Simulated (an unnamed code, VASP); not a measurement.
One calculation of Rb4I3Cl, two programs

```
CELL_PARAMETERS angstrom
7.32269 0.00000 0.00000
0.00000 7.32269 0.00000
0.00000 0.00000 7.32269
ATOMIC_POSITIONS crystal
Rb 0.00000 0.00000 0.00000
Rb 0.50000 0.50000 0.00000
Rb 0.50000 0.00000 0.50000
Rb 0.00000 0.50000 0.50000
I 0.00000 0.50000 0.00000
I 0.00000 0.00000 0.50000
I 0.50000 0.00000 0.00000
Cl 0.50000 0.50000 0.50000
```

Alike in both runs: task single point; functional r2SCAN; k mesh 4 × 4 × 4; no spin polarisation.

```csv
,VASP,unnamed code
version,VASP 6.6.1,unnamed code
potentials or method,"VASP PAW PBE potentials, release 64 (Rb_sv, I, Cl)",PAW plane waves
plane-wave cutoff (eV),520,500
occupations,"fermi-dirac, width 0.1 eV",fermi-dirac
valence electrons in the cell,64,94
```

```csv
,VASP,unnamed code,unnamed code less VASP
gap on the k mesh at the Fermi level (eV),4.53,4.53,+0.004
pressure (GPa),-0.3,-0.3,-0.01
```

VASP's potentials were made for PBE, not for r2SCAN. VASP's potentials hold 64 valence electrons a cell and the unnamed code's 94, so a difference there can come from the potentials and not from the codes.

Neither program's run includes spin-orbit coupling.
